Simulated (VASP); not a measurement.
Zn27Se27F (a cell with a defect), 55 atoms in the cell. The cell holds a defect, 55 atoms: a = 12.017 Å, b = 12.017 Å, c = 12.017 Å, α = 60.00°, β = 60.00°, γ = 60.00°. 

```yaml
Program: VASP 6.6.1
Task: single point
Functional: PBE
Potentials_or_basis: VASP PAW PBE potentials, release 64 (Zn, Se, F)
Cutoff: 520 eV
k_mesh: 1 × 1 × 1, shifted
Occupations: fermi-dirac, width 0.01 eV
Spin: no spin polarisation
Dipole_correction: no
Charge: -1
Further_INCAR_settings: LREAL = Auto; ALGO = Normal; EDIFF = 1e-06; NBANDS = 280; NELECT = 494.0
```

Potentials or basis: VASP PAW PBE potentials, release 64 (Zn, Se, F).

Launch:

```bash
$ cat potpaw_PBE.64/Zn/POTCAR potpaw_PBE.64/Se/POTCAR potpaw_PBE.64/F/POTCAR > POTCAR
$ mpirun -np 1 vasp_std > vasp.out
```

Hardware: 1 thread of Intel(R) Xeon(R) Platinum 8259CL CPU @ 2.50GHz (Skylake/Cascade Lake), with other jobs on the host.

**Question.** How long does it take, and how much memory?

**Answer.** It took 84 min on 1 thread of Intel(R) Xeon(R) Platinum 8259CL CPU @ 2.50GHz (Skylake/Cascade Lake), on a shared host, peak memory 1.9 GiB. Counts: scf iterations 21, k points 4.
